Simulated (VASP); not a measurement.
# N (P6_3/mmc) in VASP: a series of runs

The runs below take N through single point, relaxation of cell and atoms, with PBEsol.

All numbers are computed with VASP 6.6.1; they aren't measurements. Logs are shortened: lines on timing, memory, paths and dates and some standing lists are left out, and cuts for length are marked.

### 1 The cell of the first run

It takes space group P6_3/mmc (No. 194, hexagonal). Conventional cell: a = 4.626 Å, b = 4.626 Å, c = 7.011 Å, α = 90.00°, β = 90.00°, γ = 120.00°. Within 1.5 Å of N (site symmetry 3m) lie 1 N at 1.10 Å.

### 2 Single point, PBEsol

Contents of INCAR:

```
PREC = Accurate
ENCUT = 520
EDIFF = 1E-6
ISMEAR = 0
SIGMA = 0.02
LREAL = False
LASPH = True
NELM = 80
ALGO = Normal
ISIF = 2
LWAVE = False
LCHARG = False
GGA = PS
NBANDS = 18
```

Contents of KPOINTS:

```
Automatic mesh
0
Gamma
  6 6 4
```

Contents of POSCAR:

```
N
1.0
    4.6258169325      0.0000000000      0.0000000000
   -2.3129084662      4.0060749768      0.0000000000
    0.0000000000      0.0000000000      7.0112486719
N
4
Direct
    0.3333333333      0.6666666667      0.3284378649
    0.3333333333      0.6666666667      0.1715621351
    0.6666666667      0.3333333333      0.8284378649
    0.6666666667      0.3333333333      0.6715621351
```

Potentials or basis: VASP PAW PBE potentials, release 64 (N).

Run with:

```sh
$ cat potpaw_PBE.64/N/POTCAR > POTCAR
$ mpirun -np 1 vasp_std > vasp.out
```

OUTCAR:

```text
PREC = Accurate
   ENCUT = 520
   EDIFF = 1E-6
   ISMEAR = 0
   LREAL = False
   LASPH = True
   NELM = 80
   ISIF = 2
   GGA = PS

 ion  position               nearest neighbor table
   1  0.333  0.667  0.328-   2 1.10
   2  0.333  0.667  0.172-   1 1.10
   3  0.667  0.333  0.828-   4 1.10
   4  0.667  0.333  0.672-   3 1.10

  LATTYP: Found a hexagonal cell.
 ALAT       =     4.6258169325
 C/A-ratio  =     1.5156779385

  Lattice vectors:

 A1 = (   4.6258169325,   0.0000000000,   0.0000000000)
 A2 = (  -2.3129084662,   4.0060749768,   0.0000000000)
 A3 = (   0.0000000000,   0.0000000000,   7.0112486719)

Analysis of symmetry for initial positions (statically):
=====================================================================
 Subroutine PRICEL returns:
 Original cell was already a primitive cell.

 Routine SETGRP: Setting up the symmetry group for a
 hexagonal supercell.

 Subroutine GETGRP returns: Found 24 space group operations
 (whereof 12 operations were pure point group operations)
 out of a pool of 24 trial point group operations.

The static configuration has the point symmetry D_3d.
 The point group associated with its full space group is D_6h.

Analysis of symmetry for dynamics (positions and initial velocities):
=====================================================================
 Subroutine PRICEL returns:
 Original cell was already a primitive cell.

 Routine SETGRP: Setting up the symmetry group for a
 hexagonal supercell.

 Subroutine GETGRP returns: Found 24 space group operations
 (whereof 12 operations were pure point group operations)
 out of a pool of 24 trial point group operations.

The dynamic configuration has the point symmetry D_3d.
 The point group associated with its full space group is D_6h.

 Subroutine INISYM returns: Found 24 space group operations
 (whereof 12 operations are pure point group operations),
 and found     1 'primitive' translations

----------------------------------------------------------------------------------------

                                     Primitive cell

  volume of cell :     129.9280

  direct lattice vectors                    reciprocal lattice vectors
     4.625816933  0.000000000  0.000000000     0.216178032  0.124810445  0.000000000
    -2.312908466  4.006074977  0.000000000     0.000000000  0.249620890  0.000000000
     0.000000000  0.000000000  7.011248672     0.000000000  0.000000000  0.142627946

  length of vectors
     4.625816933  4.625816932  7.011248672     0.249620890  0.249620890  0.142627946

  position of ions in fractional coordinates (direct lattice)
     0.333333333  0.666666667  0.328437865
     0.333333333  0.666666667  0.171562135
     0.666666667  0.333333333  0.828437865
     0.666666667  0.333333333  0.671562135

  ion indices of the primitive-cell ions
   primitive index   ion index
                 1           1
                 2           2
                 3           3
                 4           4

----------------------------------------------------------------------------------------

 KPOINTS: Automatic mesh

Automatic generation of k-mesh.
 Grid dimensions read from file:
 generate k-points for:    6    6    4

 Generating k-lattice:

  Cartesian coordinates                     Fractional coordinates (reciprocal lattice)
     0.036029672  0.020801741  0.000000000     0.166666667  0.000000000  0.000000000
     0.000000000  0.041603482  0.000000000     0.000000000  0.166666667  0.000000000
     0.000000000  0.000000000  0.035656987     0.000000000  0.000000000  0.250000000

  Length of vectors
     0.041603482  0.041603482  0.035656987

  Shift w.r.t. Gamma in fractional coordinates (k-lattice)
     0.000000000  0.000000000  0.000000000

 Subroutine IBZKPT returns following result:
 ===========================================

 Found     21 irreducible k-points:

 Following reciprocal coordinates:
            Coordinates               Weight
  0.000000  0.000000  0.000000      1.000000
  0.166667 -0.000000  0.000000      6.000000
  0.333333  0.000000  0.000000      6.000000
  0.500000  0.000000  0.000000      3.000000
  0.166667  0.166667  0.000000      6.000000
  0.333333  0.166667  0.000000     12.000000
[... 13 lines left out ...]
  0.333333  0.166667  0.500000     12.000000
  0.333333  0.333333  0.500000      2.000000
   k-points           NKPTS =     21   k-points in BZ     NKDIM =     21   number of bands    NBANDS=     18
   number of dos      NEDOS =    301   number of ions     NIONS =      4
   total plane-waves  NPLWV =  69984
   dimension x,y,z NGX =    36 NGY =   36 NGZ =   54
   dimension x,y,z NGXF=    72 NGYF=   72 NGZF=  108
   ions per type =               4
   NGX,Y,Z   is equivalent  to a cutoff of  12.94, 12.94, 12.80 a.u.
   NGXF,Y,Z  is equivalent  to a cutoff of  25.88, 25.88, 25.61 a.u.
 SYSTEM =  unknown system
   PREC   = accura    normal or accurate (medium, high low for compatibility)
[... 102 lines left out ...]
      1     -25.9081      2.00000
      2     -25.9032      2.00000
      3     -11.0053      2.00000
      4     -10.8500      2.00000
      5      -9.3483      2.00000
      6      -9.2689      2.00000
[... 10 lines left out ...]
     17       5.2604      0.00000
     18       6.1687      0.00000

 k-point     5 :       0.1667    0.1667    0.0000
  band No.  band energies     occupation
      1     -25.9120      2.00000
      2     -25.9023      2.00000
      3     -11.0931      2.00000
      4     -10.7759      2.00000
      5      -9.2818      2.00000
      6      -9.2743      2.00000
[... 10 lines left out ...]
     17       5.8704      0.00000
     18       5.9203      0.00000

 k-point     6 :       0.3333    0.1667    0.0000
  band No.  band energies     occupation
      1     -25.9081      2.00000
      2     -25.9032      2.00000
      3     -11.0062      2.00000
      4     -10.8489      2.00000
      5      -9.3347      2.00000
      6      -9.2821      2.00000
[... 10 lines left out ...]
     17       5.1135      0.00000
     18       6.4021      0.00000

 k-point     7 :       0.3333    0.3333    0.0000
  band No.  band energies     occupation
      1     -25.9051      2.00000
      2     -25.9051      2.00000
      3     -10.9251      2.00000
      4     -10.9251      2.00000
      5      -9.3392      2.00000
      6      -9.2739      2.00000
[... 10 lines left out ...]
     17       4.9598      0.00000
     18       6.5392      0.00000

 k-point     8 :       0.0000    0.0000    0.2500
  band No.  band energies     occupation
      1     -25.9146      2.00000
      2     -25.9042      2.00000
      3     -11.1262      2.00000
      4     -10.7929      2.00000
      5      -9.2069      2.00000
      6      -9.2069      2.00000
[... 10 lines left out ...]
     17       5.7191      0.00000
     18       8.2182      0.00000
[... 166 lines left out ...]
     17       7.1944      0.00000
     18       7.1944      0.00000

 k-point    17 :       0.3333    0.0000    0.5000
  band No.  band energies     occupation
      1     -25.9067      2.00000
      2     -25.9067      2.00000
      3     -10.9485      2.00000
      4     -10.9485      2.00000
      5      -9.2539      2.00000
      6      -9.2539      2.00000
[... 10 lines left out ...]
     17       5.8700      0.00000
     18       5.8700      0.00000

 k-point    18 :       0.5000    0.0000    0.5000
  band No.  band energies     occupation
      1     -25.9057      2.00000
      2     -25.9057      2.00000
      3     -10.9403      2.00000
      4     -10.9403      2.00000
      5      -9.2785      2.00000
      6      -9.2785      2.00000
[... 10 lines left out ...]
     17       4.9567      0.00000
     18       4.9567      0.00000

 k-point    19 :       0.1667    0.1667    0.5000
  band No.  band energies     occupation
      1     -25.9072      2.00000
      2     -25.9072      2.00000
      3     -10.9525      2.00000
      4     -10.9525      2.00000
      5      -9.2370      2.00000
      6      -9.2370      2.00000
[... 10 lines left out ...]
     17       6.2875      0.00000
     18       6.2875      0.00000

 k-point    20 :       0.3333    0.1667    0.5000
  band No.  band energies     occupation
      1     -25.9057      2.00000
      2     -25.9057      2.00000
      3     -10.9401      2.00000
      4     -10.9401      2.00000
      5      -9.2668      2.00000
      6      -9.2668      2.00000
[... 10 lines left out ...]
     17       5.2670      0.00000
     18       5.2670      0.00000

 k-point    21 :       0.3333    0.3333    0.5000
  band No.  band energies     occupation
      1     -25.9052      2.00000
      2     -25.9052      2.00000
      3     -10.9359      2.00000
      4     -10.9359      2.00000
      5      -9.2581      2.00000
      6      -9.2581      2.00000
[... 10 lines left out ...]
     17       4.7782      0.00000
     18       4.7782      0.00000

------------------------ aborting loop because EDIFF is reached ----------------------------------------

  FORCE on cell =-STRESS in cart. coord.  units (eV):
  Direction    XX          YY          ZZ          XY          YZ          ZX
  --------------------------------------------------------------------------------------
  -------------------------------------------------------------------------------------
  Total       -0.0896759     -0.0896759      3.9648856     -0.0000000      0.0000000      0.0000000
  in kB       -1.1058178     -1.1058178     48.8920622     -0.0000000      0.0000000      0.0000000
  external PRESSURE =      15.5601422 kB  Pullay stress =       0.0000000 kB

 VOLUME and BASIS-vectors are now :
 -----------------------------------------------------------------------------
  energy-cutoff  :      520.00
  volume of cell :      129.93
      direct lattice vectors                 reciprocal lattice vectors
     4.625816933  0.000000000  0.000000000     0.216178032  0.124810445  0.000000000
    -2.312908466  4.006074977  0.000000000     0.000000000  0.249620890  0.000000000
     0.000000000  0.000000000  7.011248672     0.000000000  0.000000000  0.142627946

 POSITION                                       TOTAL-FORCE (eV/Angst)
 -----------------------------------------------------------------------------------
     -0.00000      2.67072      2.30276        -0.000000     -0.000000      1.883993
     -0.00000      2.67072      1.20286         0.000000      0.000000     -1.883993
      2.31291      1.33536      5.80838        -0.000000      0.000000      1.883993
      2.31291      1.33536      4.70849        -0.000000      0.000000     -1.883993
 -----------------------------------------------------------------------------------
    total drift:                               -0.000000      0.000000     -0.000000

  FREE ENERGIE OF THE ION-ELECTRON SYSTEM (eV)
  ---------------------------------------------------
  free  energy   TOTEN  =       -34.1282410386 eV

  energy  without entropy=      -34.1282410386  energy(sigma->0) =      -34.12824104
```

It took 48 s on 1 thread of Intel Xeon Platinum 8259CL at 2.50GHz (Skylake/Cascade Lake), shared host; peak memory 0.24 GiB.

Results:

| Item | Value |
| --- | --- |
| Free energy | -34.1282 eV |
| Pressure | 1.6 GPa |
| Largest force | 1.884 eV/Å |
| Band gap on the k mesh | 7.32 eV (least direct gap 7.57 eV) |

Forces on the atoms (eV/Å):
```
N    0.000  0.000  1.884
N    0.000  0.000 -1.884
N    0.000  0.000  1.884
N    0.000  0.000 -1.884
```

Stress tensor (GPa, compression positive):
```
-0.11  0.00  0.00
 0.00 -0.11  0.00
 0.00  0.00  4.89
```

Levels at points of the mesh, in eV from the valence-band top:
| k point | band 7 | band 8 | band 9 | band 10 | band 11 | band 12 | band 13 | band 14 |
| --- | --- | --- | --- | --- | --- | --- | --- | --- |
| (0.00, 0.00, 0.00) | -1.74 | -1.74 | -0.75 | 0.00 | 7.80 | 7.80 | 8.24 | 8.24 |
| (0.50, 0.00, 0.00) | -1.87 | -1.74 | -0.42 | -0.18 | 7.45 | 7.59 | 8.01 | 8.35 |
| (0.00, 0.00, 0.50) | -1.78 | -1.78 | -0.35 | -0.35 | 8.01 | 8.01 | 8.01 | 8.01 |
| (0.50, 0.00, 0.50) | -1.80 | -1.80 | -0.32 | -0.32 | 7.72 | 7.72 | 7.95 | 7.95 |

Caveat: the standard files for N, O and F lose accuracy on very short bonds; this functional lacks dispersion, which holds the molecules together, so the pressure and a relaxed volume are unreliable; the PAW data sets were made with another functional, which shifts forces and pressure a little. A k mesh can miss the band edges.

### 3 Single point, PBEsol

Contents of INCAR:

```
SYSTEM = N
PREC = Accurate
ENCUT = 520
EDIFF = 1E-6
ISMEAR = 0
SIGMA = 0.05
LREAL = .FALSE.
LASPH = .TRUE.
NELM = 80
ALGO = Normal
ISIF = 2
LWAVE = .FALSE.
LCHARG = .FALSE.
GGA = PS
NBANDS = 30
```

Contents of KPOINTS:

```
regular mesh
0
G
  6 6 2
  0 0 0
```

Contents of POSCAR:

```
N
1.0
   -4.6258169325      0.0000000000      0.0000000000
   -2.3129084662     -4.0060749768      0.0000000000
    0.0000000000      0.0000000000     14.0224973438
N
8
Direct
    0.3333333333      0.3333333333      0.1642189324
    0.3333333333      0.3333333333      0.6642189324
    0.3333333333      0.3333333333      0.0857810676
    0.3333333333      0.3333333333      0.5857810676
    0.6666666667      0.6666666667      0.4142189324
    0.6666666667      0.6666666667      0.9142189324
    0.6666666667      0.6666666667      0.3357810676
    0.6666666667      0.6666666667      0.8357810676
```

Potentials or basis: VASP PAW PBE potentials, release 64 (N).

Run with:

```sh
$ cat potpaw_PBE.64/N/POTCAR > POTCAR
$ mpirun -np 1 vasp_std > vasp.out
```

Run time: 2.2 min. Hardware: 1 thread of Intel Xeon Platinum 8259CL at 2.50GHz (Skylake/Cascade Lake), shared host; peak memory 0.37 GiB.

The run converged. Its results:

```yaml
Free_energy: -68.2565 eV
Pressure: 1.6 GPa
Largest_force: 1.884 eV/Å
Band_gap_on_the_k_mesh: 7.32 eV
```

Forces in eV/Å, atoms in the order of the input:
```
N    0.000  0.000  1.884
N    0.000  0.000  1.884
N    0.000  0.000 -1.884
N    0.000  0.000 -1.884
N    0.000  0.000  1.884
N    0.000  0.000  1.884
N    0.000  0.000 -1.884
N    0.000  0.000 -1.884
```

Stress tensor (GPa, compression positive):
```
-0.11  0.00  0.00
 0.00 -0.11  0.00
 0.00  0.00  4.89
```

Levels at points of the mesh, in eV from the valence-band top:
```
           k point  band 18  band 19  band 20  band 21  band 22  band 23
(0.00, 0.00, 0.00)    -0.35    -0.35     0.00     7.80     7.80     8.01
(0.50, 0.00, 0.00)    -0.32    -0.32    -0.18     7.45     7.59     7.72
(0.00, 0.00, 0.50)    -0.63    -0.10    -0.10     7.86     7.86     7.86
(0.50, 0.00, 0.50)    -0.39    -0.22    -0.22     7.53     7.53     7.69
```

Caveat: the standard files for N, O and F lose accuracy on very short bonds; this functional lacks dispersion, which holds the molecules together, so the pressure and a relaxed volume are unreliable; the PAW data sets were made with another functional, which shifts forces and pressure a little. A k mesh can miss the band edges.

### 4 Relaxation of cell and atoms, PBEsol

This run uses another cell than the first one, of 30.56 Å³/atom.

Contents of INCAR:

```
SYSTEM = N
  PREC = Accurate
  ENCUT = 600
  EDIFF = 1E-7
  ISMEAR = 0
  SIGMA = 0.02
  LREAL = .FALSE.
  LASPH = .TRUE.
  NELM = 100
  ALGO = Normal
  ISIF = 3
  LWAVE = .FALSE.
  LCHARG = .FALSE.
  GGA = PS
  IBRION = 2
  NSW = 100
  EDIFFG = -0.005
```

Contents of KPOINTS:

```
regular mesh
0
G
  6 6 4
  0 0 0
```

Contents of POSCAR:

```
N
1.0
    4.3797825074      0.0000000000      0.0000000000
   -2.1898912537      3.7930029145      0.0000000000
    0.0000000000      0.0000000000      7.3591504548
N
4
Direct
    0.3333333333      0.6666666667      0.3247209582
    0.3333333333      0.6666666667      0.1752790418
    0.6666666667      0.3333333333      0.8247209582
    0.6666666667      0.3333333333      0.6752790418
```

Run with:

```sh
$ cat potpaw_PBE.64/N/POTCAR > POTCAR
$ mpirun -np 1 vasp_std > vasp.out
```

It took 12 min on 1 thread of Intel Xeon Platinum 8259CL at 2.50GHz (Skylake/Cascade Lake), shared host; peak memory 0.26 GiB.

It converged, with:

```
Free energy                           : -34.1697 eV
Relaxed volume                        : 26.85 Å³/atom
Relaxed cell                          : a = 4.245 Å, b = 4.245 Å, c = 6.882 Å, α = 90.00°, β = 90.00°, γ = 120.00°
Space group after relaxing (to 0.1 Å) : P6_3/mmc (No. 194)
Pressure after relaxing               : 0.0 GPa
Band gap on the k mesh                : 6.89 eV (least direct gap 7.23 eV)
```

Forces on the atoms (eV/Å):
```
N    0.000  0.000  0.002
N    0.000  0.000 -0.002
N    0.000  0.000  0.002
N    0.000  0.000 -0.002
```

Final structure:
```
N
1.0
     4.24495    0.00000    0.00000
    -2.12247    3.67623    0.00000
     0.00000    0.00000    6.88156
N
4
Cartesian
  0.0000 2.4508 2.2759
  0.0000 2.4508 1.1649
  2.1225 1.2254 5.7167
  2.1225 1.2254 4.6057
```

Levels at points of the mesh, in eV from the valence-band top:
| k point | band 7 | band 8 | band 9 | band 10 | band 11 | band 12 | band 13 | band 14 |
| --- | --- | --- | --- | --- | --- | --- | --- | --- |
| (0.00, 0.00, 0.00) | -1.73 | -1.73 | -1.11 | 0.00 | 7.57 | 7.57 | 8.08 | 8.08 |
| (0.50, 0.00, 0.00) | -1.93 | -1.74 | -0.58 | -0.23 | 7.04 | 7.30 | 7.74 | 8.19 |
| (0.00, 0.00, 0.50) | -1.78 | -1.78 | -0.50 | -0.50 | 7.81 | 7.81 | 7.81 | 7.81 |
| (0.50, 0.00, 0.50) | -1.84 | -1.84 | -0.45 | -0.45 | 7.39 | 7.39 | 7.72 | 7.72 |

Caveat: the standard files for N, O and F lose accuracy on very short bonds; this functional lacks dispersion, which holds the molecules together, so the pressure and a relaxed volume are unreliable; the PAW data sets were made with another functional, which shifts forces and pressure a little.

### 5 Overview

```csv
task,cell,k mesh,cutoff (eV),smearing,gap on the mesh (eV),pressure (GPa),largest force (eV/Å)
single point,"a = 4.626, b = 4.626, c = 7.011 Å, angles 90.0, 90.0, 120.0°, 4 atoms, atomic positions A",6 × 6 × 4,520,gaussian 0.02 eV,7.32,1.6,1.88
single point,"a = 4.626, b = 4.626, c = 14.022 Å, angles 90.0, 90.0, 60.0°, 8 atoms, atomic positions B",6 × 6 × 2,520,gaussian 0.05 eV,7.32,1.6,1.88
relaxation of cell and atoms,"relaxed from a = 4.380, b = 4.380, c = 7.359 Å, angles 90.0, 90.0, 120.0°, 4 atoms, atomic positions C",6 × 6 × 4,600,gaussian 0.02 eV,6.89,0.0,-
```

Alike in all rows: level PBEsol; potentials or basis VASP PAW PBE potentials, release 64 (N); no spin polarisation.

Caveats: the standard files for N, O and F lose accuracy on very short bonds; this functional lacks dispersion, which holds the molecules together, so the pressure and a relaxed volume are unreliable; the PAW data sets were made with another functional, which shifts forces and pressure a little.

Absolute energies hang on the potentials; compare differences alone.
